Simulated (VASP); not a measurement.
# Y2C (Cm) in VASP: further runs

Y2C is run at these levels: LDA; tasks: single point.

Everything below comes from runs of VASP 6.6.1. Logs are shortened: lines on timing, memory, paths and dates and some standing lists are left out, and cuts for length are marked.

### Step 1. The cell of the first run

It takes space group Cm (No. 8, monoclinic). The conventional cell has a = 6.278 Å, b = 3.625 Å, c = 6.343 Å, α = 90.00°, β = 109.26°, γ = 90.00°. Within 2.9 Å of Y (site symmetry m) lie 3 C at 2.19 to 2.53 Å. Within 3.7 Å of Y (site symmetry m) lie 3 C at 2.49 to 2.64 Å and 9 Y at 3.32 to 3.62 Å. Within 2.9 Å of C (site symmetry m) lie 6 Y at 2.19 to 2.64 Å.

### Step 2. Single point, LDA (shortest bond scaled by 0.88)

The input, INCAR:

```
PREC = Accurate ; ENCUT = 520
EDIFF = 1E-7 ; ISMEAR = -1
SIGMA = 0.05 ; LREAL = F
LASPH = T ; NELM = 60
ALGO = Normal ; ISIF = 2
LWAVE = F ; LCHARG = T
LELF = T ; LVHAR = T
NBANDS = 20
```

The input, KPOINTS:

```
regular mesh
0
Gamma
  10 10 10
```

The input, POSCAR:

```
Y2C
1.0
    1.8124150000      1.0463982881      5.9880000000
   -1.8124150000      1.0463982881      5.9880000000
    0.0000000000     -2.0927965763      5.9880000000
Y C
2 1
Direct
    0.2424542000      0.2424542000      0.3024542000
    0.7420700000      0.7420700000      0.7420700000
    0.0154758000      0.0154758000     -0.0445242000
```

Potentials or basis: VASP PAW LDA potentials, release 64 (Y_sv, C).

Run with:

```
$ cat potpaw_LDA.64/Y_sv/POTCAR potpaw_LDA.64/C/POTCAR > POTCAR
$ mpirun -np 1 vasp_std > vasp.out
```

OUTCAR:

```text
PREC = Accurate
   ENCUT = 520
   EDIFF = 1E-7
   ISMEAR = -1
   LREAL = F
   LASPH = T
   NELM = 60
   ISIF = 2

 ion  position               nearest neighbor table
   1  0.242  0.242  0.302-   3 2.19   3 2.53   3 2.53   2 3.32   2 3.32   2 3.44   2 3.89   2 3.99
                             2 3.99
   2  0.742  0.742  0.742-   3 2.49   3 2.49   3 2.64   1 3.32   1 3.32   1 3.44   1 3.89   1 3.99
                             1 3.99
   3  0.015  0.015  0.955-   1 2.19   2 2.49   2 2.49   1 2.53   1 2.53   2 2.64

  LATTYP: Found a trigonal (rhomboedric) cell.
 ALAT       =     6.3431807092
 COS(alpha) =     0.8367207025

  Lattice vectors:

 A1 = (   1.8124150000,   1.0463982881,   5.9880000000)
 A2 = (  -1.8124150000,   1.0463982881,   5.9880000000)
 A3 = (   0.0000000000,  -2.0927965763,   5.9880000000)

Analysis of symmetry for initial positions (statically):
=====================================================================
 Subroutine PRICEL returns:
 Original cell was already a primitive cell.

 Routine SETGRP: Setting up the symmetry group for a
 trigonal (rhombohedral) supercell.

 Subroutine GETGRP returns: Found  2 space group operations
 (whereof  2 operations were pure point group operations)
 out of a pool of 12 trial point group operations.

The static configuration has the point symmetry C_1h.

Analysis of symmetry for dynamics (positions and initial velocities):
=====================================================================
 Subroutine PRICEL returns:
 Original cell was already a primitive cell.

 Routine SETGRP: Setting up the symmetry group for a
 trigonal (rhombohedral) supercell.

 Subroutine GETGRP returns: Found  2 space group operations
 (whereof  2 operations were pure point group operations)
 out of a pool of 12 trial point group operations.

The dynamic configuration has the point symmetry C_1h.

 Subroutine INISYM returns: Found  2 space group operations
 (whereof  2 operations are pure point group operations),
 and found     1 'primitive' translations

----------------------------------------------------------------------------------------

                                     Primitive cell

  volume of cell :      68.1377

  direct lattice vectors                    reciprocal lattice vectors
     1.812415000  1.046398288  5.988000000     0.275875007  0.159276509  0.055666889
    -1.812415000  1.046398288  5.988000000    -0.275875007  0.159276509  0.055666889
     0.000000000 -2.092796576  5.988000000     0.000000000 -0.318553019  0.055666889

  length of vectors
     6.343180709  6.343180709  6.343180709     0.323380315  0.323380315  0.323380315

  position of ions in fractional coordinates (direct lattice)
     0.242454200  0.242454200  0.302454200
     0.742070000  0.742070000  0.742070000
     0.015475800  0.015475800  0.955475800

  ion indices of the primitive-cell ions
   primitive index   ion index
                 1           1
                 2           2
                 3           3

----------------------------------------------------------------------------------------

 KPOINTS: regular mesh

Automatic generation of k-mesh.
 Grid dimensions read from file:
 generate k-points for:   10   10   10

 Generating k-lattice:

  Cartesian coordinates                     Fractional coordinates (reciprocal lattice)
     0.027587501  0.015927651  0.005566689     0.100000000 -0.000000000  0.000000000
    -0.027587501  0.015927651  0.005566689    -0.000000000  0.100000000  0.000000000
     0.000000000 -0.031855302  0.005566689     0.000000000  0.000000000  0.100000000

  Length of vectors
     0.032338032  0.032338032  0.032338032

  Shift w.r.t. Gamma in fractional coordinates (k-lattice)
     0.000000000  0.000000000  0.000000000

 Subroutine IBZKPT returns following result:
 ===========================================

 Found    282 irreducible k-points:

 Following reciprocal coordinates:
            Coordinates               Weight
  0.000000  0.000000  0.000000      1.000000
  0.100000 -0.000000  0.000000      4.000000
  0.000000  0.000000  0.100000      2.000000
  0.200000 -0.000000  0.000000      4.000000
  0.000000  0.000000  0.200000      2.000000
  0.300000 -0.000000  0.000000      4.000000
[... 16 lines left out ...]
  0.500000  0.100000  0.000000      4.000000
  0.500000 -0.000000 -0.100000      4.000000
 [... further k-points ...]
   k-points           NKPTS =    282   k-points in BZ     NKDIM =    282   number of bands    NBANDS=     20
   number of dos      NEDOS =    301   number of ions     NIONS =      3
   total plane-waves  NPLWV = 110592
   dimension x,y,z NGX =    48 NGY =   48 NGZ =   48
   dimension x,y,z NGXF=    96 NGYF=   96 NGZF=   96
   ions per type =               2   1
   NGX,Y,Z   is equivalent  to a cutoff of  12.58, 12.58, 12.58 a.u.
   NGXF,Y,Z  is equivalent  to a cutoff of  25.16, 25.16, 25.16 a.u.
 SYSTEM =  unknown system
   PREC   = accura    normal or accurate (medium, high low for compatibility)
   ISTART =      0    job   : 0-new  1-cont  2-samecut
   ICHARG =      2    charge: 1-file 2-atom 10-const
   ISPIN  =      1    spin polarized calculation?
   LNONCOLLINEAR =      F non collinear calculations
   LSORBIT =      F    spin-orbit coupling
   LASPH  =      T    aspherical Exc in radial PAW
   ENCUT  =  520.0 eV  38.22 Ry    6.18 a.u.  11.79 11.79 11.79*2*pi/ulx,y,z
   NELM   =     60;   NELMIN=  2; NELMDL= -5     # of ELM steps
   EDIFF  = 0.1E-06   stopping-criterion for ELM
   LREAL  =      F    real-space projection
   EDIFFG = 0.1E-05   stopping-criterion for IOM
   NSW    =      0    number of steps for IOM
   IBRION =     -1    ionic relax: 0-MD 1-quasi-New 2-CG
   NFREE  =      0    steps in history (QN), initial steepest desc. (CG)
   ISIF   =      2    stress and relaxation
   ISYM   =      2    0-nonsym 1-usesym 2-fastsym
   POTIM  = 0.5000    time-step for ionic-motion
   TEBEG  =    0.0;   TEEND  =   0.0 temperature during run
   PSTRESS=    0.0 pullay stress
   NELECT =      26.0000    total number of electrons
   NUPDOWN=      -1.0000    fix difference up-down
   EMIN   =  10.00;   EMAX   =-10.00  energy-range for DOS
   EFERMI =   0.00;   METHOD = LEGACY
   ISMEAR =    -1;   SIGMA  =   0.05  broadening in eV -4-tet -1-fermi 0-gaus
   EFERMI_NEDOS =   21; number of points for ismear=-14 and -15
   IALGO  =     38    algorithm
   IMIX   =      4    mixing-type and parameters
     AMIX     =   0.40;   BMIX     =  1.00
     AMIX_MAG =   1.60;   BMIX_MAG =  1.00
  volume/ion in A,a.u.               =      22.71       153.27
  Fermi-wavevector in a.u.,A,eV,Ry     =   1.187417  2.243893 19.183669  1.409960
  Thomas-Fermi vector in A             =   2.323569
   LORBIT       =      0    0 simple, 1 ext, 2 COOP (PROOUT), +10 PAW based schemes
   GGA     = CA    functional components
   LHFCALC =     F    Hartree Fock is set to
   AEXX    =    0.0000 exact exchange contribution
   IVDW    =     0    specifies the selected vdW correction
   LEPSILON=     F    determine dielectric tensor
   LRPA    =     F    only Hartree local field effects (RPA)
 non-spin polarized calculation
  energy-cutoff  :      520.00
  volume of cell :       68.14
 maximum number of plane-waves:      1853
   NGX = 23   NGY = 23   NGZ = 23

 number of electron      26.0000000 magnetization

 Free energy of the ion-electron system (eV)
  ---------------------------------------------------
  ext. energy  EPLUGINS =         0.00000000
  ---------------------------------------------------
  free energy    TOTEN  =       -24.73002232 eV

  energy without entropy =      -24.70545609  energy(sigma->0) =      -24.71773921

 E-fermi :   3.1813     XC(G=0): -10.0656

 val. band max:        3.1804011160   @ k =   0.5000   0.3000   0.0000
 cond. band min:       3.1830090516   @ k =  -0.3000  -0.4000   0.2000
 fundamental gap:      0.0026079356
 Fermi energy:         3.1813262033

 k-point     1 :       0.0000    0.0000    0.0000
  band No.  band energies     occupation
      1     -38.8012      2.00000
      2     -38.3002      2.00000
      3     -19.1901      2.00000
      4     -18.7587      2.00000
      5     -18.7429      2.00000
      6     -18.3998      2.00000
[... 12 lines left out ...]
     19       7.5272      0.00000
     20       8.2090      0.00000

 k-point     2 :       0.1000   -0.0000    0.0000
  band No.  band energies     occupation
      1     -38.7969      2.00000
      2     -38.2963      2.00000
      3     -19.1742      2.00000
      4     -18.7946      2.00000
      5     -18.7646      2.00000
      6     -18.4039      2.00000
[... 12 lines left out ...]
     19       7.8229      0.00000
     20       8.1306      0.00000

 k-point     3 :       0.0000    0.0000    0.1000
  band No.  band energies     occupation
      1     -38.7970      2.00000
      2     -38.2962      2.00000
      3     -19.1746      2.00000
      4     -18.8034      2.00000
      5     -18.7534      2.00000
      6     -18.4059      2.00000
[... 12 lines left out ...]
     19       7.3937      0.00000
     20       8.4728      0.00000

 k-point     4 :       0.2000   -0.0000    0.0000
  band No.  band energies     occupation
      1     -38.7855      2.00000
      2     -38.2864      2.00000
      3     -19.1358      2.00000
      4     -18.9075      2.00000
      5     -18.7940      2.00000
      6     -18.4567      2.00000
[... 12 lines left out ...]
     19       7.8363      0.00000
     20       8.1932      0.00000

 k-point     5 :       0.0000    0.0000    0.2000
  band No.  band energies     occupation
      1     -38.7859      2.00000
      2     -38.2858      2.00000
      3     -19.1358      2.00000
      4     -18.9163      2.00000
      5     -18.7806      2.00000
      6     -18.4710      2.00000
[... 12 lines left out ...]
     19       7.3533      0.00000
     20       8.3401      0.00000
[... 353 lines left out ...]
      6     -18.6134      2.00000
[... 12 lines left out ...]
     19       8.0699      0.00000
     20       8.4189      0.00000

 k-point    22 :       0.1000    0.0000    0.4000
  band No.  band energies     occupation
      1     -38.7643      2.00000
      2     -38.2658      2.00000
      3     -19.1433      2.00000
      4     -19.0294      2.00000
      5     -18.8632      2.00000
      6     -18.6455      2.00000
[... 12 lines left out ...]
     19       7.8178      0.00000
     20       8.3762      0.00000

 k-point    23 :       0.5000    0.1000    0.0000
  band No.  band energies     occupation
      1     -38.7558      2.00000
      2     -38.2599      2.00000
      3     -19.2144      2.00000
      4     -19.0004      2.00000
      5     -18.9005      2.00000
      6     -18.6730      2.00000
[... 12 lines left out ...]
     19       8.0639      0.00000
     20       8.2425      0.00000

 k-point    24 :       0.5000   -0.0000   -0.1000
  band No.  band energies     occupation
      1     -38.7557      2.00000
      2     -38.2601      2.00000
      3     -19.2166      2.00000
      4     -19.0000      2.00000
      5     -18.8965      2.00000
      6     -18.6688      2.00000
[... 12 lines left out ...]
     19       8.1002      0.00000
     20       8.3252      0.00000

 [... further k-points ...]
[... 5 lines left out ...]
  --------------------------------------------------------------------------------------
  -------------------------------------------------------------------------------------
  Total       -2.2761722     -0.7209094      0.2725664      0.0000000     -1.8981039      0.0000000
  in kB      -53.5214646    -16.9513212      6.4090721      0.0000000    -44.6316417      0.0000000
  external PRESSURE =     -21.3545712 kB  Pullay stress =       0.0000000 kB

 VOLUME and BASIS-vectors are now :
 -----------------------------------------------------------------------------
  energy-cutoff  :      520.00
  volume of cell :       68.14
      direct lattice vectors                 reciprocal lattice vectors
     1.812415000  1.046398288  5.988000000     0.275875007  0.159276509  0.055666889
    -1.812415000  1.046398288  5.988000000    -0.275875007  0.159276509  0.055666889
     0.000000000 -2.092796576  5.988000000     0.000000000 -0.318553019  0.055666889

 POSITION                                       TOTAL-FORCE (eV/Angst)
 -----------------------------------------------------------------------------------
      0.00000     -0.12557      4.71473         0.000000      1.601755     -0.882448
      0.00000     -0.00000     13.33055         0.000000     -0.128796     -0.328362
      0.00000     -1.96723      5.90673         0.000000     -1.472959      1.210810
 -----------------------------------------------------------------------------------
    total drift:                                0.000000     -0.000005      0.000164

  FREE ENERGIE OF THE ION-ELECTRON SYSTEM (eV)
  ---------------------------------------------------
  free  energy   TOTEN  =       -24.7300223208 eV

  energy  without entropy=      -24.7054560940  energy(sigma->0) =      -24.71773921
```

It took 12 min on 1 thread of Intel Xeon 6975P-C (Granite Rapids), shared host; peak memory 0.55 GiB.

Results:

- Free energy: -24.7300 eV
- Pressure: -2.1 GPa
- Largest force: 1.907 eV/Å
- Band gap on the k mesh: zero (bands 13 and 14 overlap by 0.36 eV)

Forces in eV/Å, atoms in the order of the input:
```
Y    0.000  1.602 -0.882
Y    0.000 -0.129 -0.328
C    0.000 -1.473  1.211
```

Caveat: the cell differs from its parent crystal (shortest bond scaled by 0.88); forces of over 1 eV/Å act on the atoms, so gaps and moduli don't describe the material at rest.

### Step 3. Single point, LDA (shortest bond scaled by 0.88)

The input, INCAR:

```
ALGO = Normal
EDIFF = 1E-6
ENCUT = 520
GGA = CA
ISIF = 2
ISMEAR = -1
LASPH = True
LCHARG = False
LREAL = False
LWAVE = False
NBANDS = 20
NELM = 100
PREC = Accurate
SIGMA = 0.05
```

The input, KPOINTS:

```
k-points
0
Gamma
  10 10 10
```

POSCAR is that of step 2.

Potentials or basis: VASP PAW LDA potentials, release 64 (Y_sv, C).

Run with:

```
$ cat potpaw_LDA.64/Y_sv/POTCAR potpaw_LDA.64/C/POTCAR > POTCAR
$ mpirun -np 1 vasp_std > vasp.out
```

It took 9.5 min on 1 thread of Intel Xeon 6975P-C (Granite Rapids), shared host; peak memory 0.55 GiB.

It converged, with:

```
Free energy            : -24.7300 eV
Pressure               : -2.1 GPa
Largest force          : 1.907 eV/Å
Band gap on the k mesh : zero (bands 13 and 14 overlap by 0.36 eV)
```

Forces on the atoms (eV/Å):
```
Y    0.000  1.602 -0.882
Y    0.000 -0.129 -0.328
C    0.000 -1.473  1.211
```

Stress tensor (GPa, compression positive):
```
-5.35  0.00  0.00
 0.00 -1.69 -4.46
 0.00 -4.46  0.64
```

Levels at points of the mesh, in eV from the Fermi level:
```tsv
k point	band 10	band 11	band 12	band 13	band 14	band 15	band 16	band 17
(0.00, 0.00, 0.00)	-3.46	-1.88	-1.52	-1.48	1.82	1.93	2.23	3.48
(0.50, 0.00, 0.00)	-2.95	-1.65	-1.31	-0.15	-0.05	0.83	3.51	3.89
(0.00, 0.00, 0.50)	-2.87	-1.34	-1.18	-0.35	-0.04	0.71	3.32	3.78
(0.50, 0.50, 0.00)	-3.22	-1.28	-1.22	-0.52	-0.02	1.40	3.40	4.12
(0.50, 0.00, 0.50)	-3.29	-1.63	-1.34	-0.37	-0.04	1.44	3.71	4.05
(0.50, 0.50, 0.50)	-3.98	-1.52	-1.46	-0.67	1.10	2.05	2.21	3.46
```

Caveat: the cell differs from its parent crystal (shortest bond scaled by 0.88); forces of over 1 eV/Å act on the atoms, so gaps and moduli don't describe the material at rest.
